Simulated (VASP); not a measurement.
The system is PrHRh3.

```xyz
5
Lattice="2.4510 1.4151 3.8163 -2.4510 1.4151 3.8163 0.0000 -2.8302 3.8163" Properties=species:S:1:pos:R:3 pbc="T T T"
Pr    0.0000    0.0000    0.0000
H     0.0000    0.0000    5.7244
Rh    0.0000   -1.4151    1.9081
Rh    1.2255    0.7076    1.9081
Rh   -1.2255    0.7076    1.9081
```

The cell was generated, and may not be a known phase.

| Property | Result |
| --- | --- |
| Program | VASP 6.6.1 |
| Task | relaxation of cell and atoms |
| Functional | PBE |
| Potentials or basis | VASP PAW PBE potentials, release 64 (Pr_3, H, Rh_pv), 4f in core |
| Cutoff | 500 eV |
| k mesh | 4 × 4 × 4 |
| Occupations | gaussian, width 0.2 eV |
| Spin | no spin polarisation |

At the start: pressure 54.0 GPa; volume 15.88 Å³/atom.

Problem. Where does the relaxation end?

Solution. Over 6 steps the energy falls by 1086.9 meV/atom and the volume is 21.95 Å³/atom (+38.2 %); space group R-3m (No. 166, to 0.1 Å) before and after.

Step by step:
```tsv
step	energy change (eV)	largest force (eV/Å)	pressure (GPa)	volume (Å³)
1	0.0000	0.0000	53.97	79.42
2	-1.9981	0.0000	-13.60	157.17
3	-4.4124	0.0000	-3.07	113.27
4	-5.3151	0.0000	-1.94	111.18
5	-5.4332	0.0000	-0.34	109.92
6	-5.4345	0.0000	-0.10	109.76
```

Final structure:
```
CELL_PARAMETERS angstrom
2.49962 1.44315 5.07095
-2.49962 1.44315 5.07095
0.00000 -2.88631 5.07095
ATOMIC_POSITIONS crystal
Pr 0.00000 0.00000 0.00000
H 0.50000 0.50000 0.50000
Rh 0.00000 0.00000 0.50000
Rh 0.50000 0.00000 0.00000
Rh 0.00000 0.50000 0.00000
```

Caveat: the k points lie up to 0.38 Å⁻¹ apart in the final cell, too coarse for converged energies and pressures of a metal; the volume moved by over 15 % at a fixed basis, so the end points are rough.

The PBE cell relaxation behind this (5 atoms in its input) took 3.1 min (wall time) on one MPI rank of Intel Xeon Platinum 8488C (Sapphire Rapids). Launch command: `mpirun -np 1 vasp_std > vasp.out`. The host was shared with other jobs.
